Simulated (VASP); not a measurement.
# Li3Ga4H16 (a cell with a defect): single point with PBE

The system is Li3Ga4H16 (a cell with a defect).

```
Li Ga H
1.0
    -6.42470    0.00000    0.00000
     0.00000   -6.92887    0.00000
     0.00000    0.00000    6.08969
Li Ga H
3 4 16
Cartesian
  -0.2128 -4.0720 4.7611
  -3.3999 -0.0569 4.6796
  -3.1719 -6.4900 1.4526
  0.0262 -1.2350 4.4869
  -0.0386 -5.7198 1.5503
  -3.1572 -4.6832 4.6287
  -3.1881 -2.2251 1.4670
  -0.1737 -2.4572 3.5433
  -0.3314 -4.8184 2.8701
  -1.0955 -2.0385 6.1294
  -0.1650 -4.5604 0.6309
  -4.5726 -3.7680 4.4574
  -4.3428 -3.3002 1.8384
  -2.1494 -3.6046 1.3650
  -2.0320 -3.8363 4.5697
  -3.2415 -5.8513 3.5317
  -2.8253 -1.6034 2.8865
  -3.8072 -5.7259 5.8250
  -3.2203 -1.1512 0.2602
  -1.2877 -0.5778 4.5735
  -1.4342 -6.5364 1.9712
  -5.1522 -6.8358 1.4568
  -4.8768 -0.3570 4.3986
```

| Item | Value |
| --- | --- |
| Program | VASP 6.6.1 |
| Task | single point |
| Functional | PBE |
| Potentials or basis | VASP PAW PBE potentials, release 64 (Li_sv, Ga_d, H) |
| Cutoff | 520 eV |
| k mesh | 2 × 2 × 2 |
| Occupations | fermi-dirac, width 0.05 eV |
| Spin | no spin polarisation |

```json
{
 "Largest force": "3.848 eV/Å",
 "Band gap on the k mesh": "zero (an odd number of electrons rules out a gap without spin polarisation)"
}
```

Forces on the atoms (eV/Å):
```
Li   0.335 -0.065 -0.165
Li   0.921 -1.422  0.292
Li  -0.083  0.260  0.138
Ga   1.540 -0.194  0.146
Ga  -0.112 -1.477  1.631
Ga  -3.806 -0.550  0.133
Ga   0.590 -1.226  0.367
H    0.384 -0.438 -0.044
H    0.623 -0.015  0.449
H    0.612 -0.124 -0.176
H    0.011  0.756 -1.505
H    0.694 -0.402  0.112
H   -0.187  0.310 -0.473
H   -0.111  0.836 -0.307
H    2.105  1.410  0.182
H    0.170  0.351 -0.639
H    0.026  0.496 -0.100
H    0.801  0.549 -0.015
H   -0.172 -0.254  0.266
H   -1.351  1.473  0.169
H    0.542 -0.055 -0.731
H   -0.927  0.864  0.163
H   -2.607 -1.080  0.106
```

Levels at points of the mesh, in eV from the Fermi level:
```tsv
k point	band 36	band 37	band 38	band 39	band 40	band 41
(0.00, 0.00, 0.00)	-1.46	-1.16	-0.58	0.16	3.10	3.18
(0.50, 0.00, 0.00)	-1.24	-1.14	-0.70	0.04	3.32	3.63
(0.00, 0.50, 0.00)	-1.59	-0.90	-0.77	-0.13	3.37	3.89
(0.50, 0.50, 0.00)	-1.26	-0.82	-0.64	-0.08	2.97	3.76
(0.00, 0.00, 0.50)	-1.46	-1.16	-0.76	-0.18	3.24	4.11
(0.50, 0.00, 0.50)	-1.34	-1.11	-0.44	0.14	3.52	4.46
(0.00, 0.50, 0.50)	-1.31	-1.23	-0.69	-0.08	3.55	4.18
(0.50, 0.50, 0.50)	-1.14	-0.94	-0.37	0.20	3.04	3.79
```

It took 2.4 min on 1 thread of AMD EPYC 9R45 96-Core Processor (Zen 5), with other jobs on the host, peak memory 0.35 GiB.

Caveat: the k points lie up to 0.52 Å⁻¹ apart, too coarse for converged energies and pressures of a metal; an odd number of electrons without spin polarisation forces a metal; a magnetic or distorted state may lie lower.
